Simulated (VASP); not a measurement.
Input of a VASP 6.6.1 run:

INCAR

```
SYSTEM = InP3
ALGO = Normal ; EDIFF = 1E-6
ENCUT = 500 ; GGA = CA
GGA_COMPAT = .FALSE. ; ISIF = 2
ISMEAR = 0 ; LASPH = .TRUE.
LCHARG = .FALSE. ; LREAL = .FALSE.
LWAVE = .FALSE. ; NBANDS = 38
NELM = 120 ; PREC = Accurate
SIGMA = 0.15
```

The input KPOINTS:

```
k-points
0
G
  9 9 9
  0 0 0
```

Contents of POSCAR:

```
InP3
1.0
    3.6903573630      2.1306288169      3.2380850011
   -3.6903573630      2.1306288169      3.2380850011
    0.0000000000     -4.2612576339      3.2380850011
In P
2 6
Direct
    0.2746269996      0.2746269996      0.2746269996
    0.7253730004      0.7253730004      0.7253730004
    0.7906473547      0.2415343362      0.7971507899
    0.7971507899      0.7906473547      0.2415343362
    0.2415343362      0.7971507899      0.7906473547
    0.2028492101      0.7584656638      0.2093526453
    0.7584656638      0.2093526453      0.2028492101
    0.2093526453      0.2028492101      0.7584656638
```

Potentials or basis: VASP PAW LDA potentials, release 64 (In_d, P).

Launch:

```bash
$ cat potpaw_LDA.64/In_d/POTCAR potpaw_LDA.64/P/POTCAR > POTCAR
$ mpirun -np 1 vasp_std > vasp.out
```

Problem. Estimate the pressure.

Solution. 0.0 GPa.

Problem. Estimate the largest force.

Solution. 0.411 eV/Å.

Problem. Predict the band gap on the k mesh.

Solution. Zero (bands 28 and 29 overlap by 0.87 eV).

Forces on the atoms (eV/Å):
```
In   0.000  0.000  0.001
In   0.000  0.000 -0.001
P    0.207  0.356 -0.001
P   -0.411  0.001 -0.001
P    0.205 -0.357 -0.001
P    0.205  0.357  0.001
P    0.207 -0.356  0.001
P   -0.411 -0.001  0.001
```

Caveat: the cell differs from its parent crystal (atoms displaced along a vibrational mode); spin-orbit coupling is left out, which moves the levels of the heavy elements.

Cost: the LDA single point behind this (8 atoms in its input) took 12 min of wall time on one MPI rank of virtual AMD Turin. The host was shared, so the time is rough.
